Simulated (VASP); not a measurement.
Input of a VASP 6.6.1 run:

File INCAR:

```
PREC = Accurate
ENCUT = 500
EDIFF = 1E-6
ISMEAR = 0
SIGMA = 0.05
LREAL = F
LASPH = T
NELM = 120
ALGO = Normal
ISIF = 2
LWAVE = F
LCHARG = T
GGA = RP
LELF = T
LVHAR = T
NBANDS = 16
GGA_COMPAT = F
```

Contents of KPOINTS:

```
regular mesh
0
Gamma
  8 8 6
```

The input POSCAR:

```
ScSi2
1.0
    4.0652480621      0.0000000000      0.0000000000
   -2.0326240311      3.5206080945      0.0000000000
    0.0000000000      0.0000000000      3.6488639940
Sc Si
1 2
Direct
    0.0000000000      0.0000000000      0.0000000000
    0.3333333333      0.6666666667      0.5000000000
    0.6666666667      0.3333333333      0.5000000000
```

Potentials or basis: VASP PAW PBE potentials, release 64 (Sc_sv, Si).

Run with:

```console
$ cat potpaw_PBE.64/Sc_sv/POTCAR potpaw_PBE.64/Si/POTCAR > POTCAR
$ mpirun -np 1 vasp_std > vasp.out
```

(1) What does it give for the band gap on the k mesh?

(2) Estimate the pressure.

## Answers

(1) zero (an odd number of electrons rules out a gap without spin polarisation).

(2) -0.4 GPa.

Caveat: the PAW data sets were made with another functional, which shifts forces and pressure a little; an odd number of electrons without spin polarisation forces a metal; a magnetic or distorted state may lie lower.

The RPBE single point behind this (3 atoms in its input) took 24 s on one MPI rank of Intel Xeon (Emerald Rapids). The host was shared with other jobs, which can slow a run.
